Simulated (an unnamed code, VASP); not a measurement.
## One calculation of Rh, two programs

```xyz
2
Lattice="0.0000 2.6479 2.6479 2.6479 0.0000 2.6479 2.6479 2.6479 0.0000" Properties=species:S:1:pos:R:3 pbc="T T T"
Rh    0.6620    0.6620    0.6620
Rh    4.6338    4.6338    4.6338
```

Alike in both runs: task relaxation of cell and atoms; functional r2SCAN; k mesh 10 × 10 × 10; occupations fermi-dirac, width 0.1 eV; no spin polarisation.

```csv
,VASP,unnamed code
version,VASP 6.6.1,unnamed code
potentials or method,"VASP PAW PBE potentials, release 64 (Rh_sv_GW)","plane waves (500 eV) with PAW, scalar-relativistic"
plane-wave cutoff (eV),680,500
valence electrons in the cell,34,34
```

```csv
,VASP,unnamed code,unnamed code less VASP
relaxed volume (Å³/atom),20.38,20.40,+0.019
relaxed length of the cell vector where the two differ most in proportion (Å),3.863,3.864,+0.0012
```

VASP's potentials were made for PBE, not for r2SCAN.

Run times:

- unnamed code: 35 s of wall time on 1 thread of an Intel Xeon Platinum 8259CL (Skylake/Cascade Lake), started by `dft run input.yaml --threads 1 --pin off --max-ram 3584MiB --backend cpu --events-out ev --progress --plain --runs-dir out`.

Each time is that of a single run on a host shared with other jobs, which can slow it. The unnamed code's time covers its whole relaxation, of 5 steps. The unnamed code was a development build. These times show the scale of the cost.
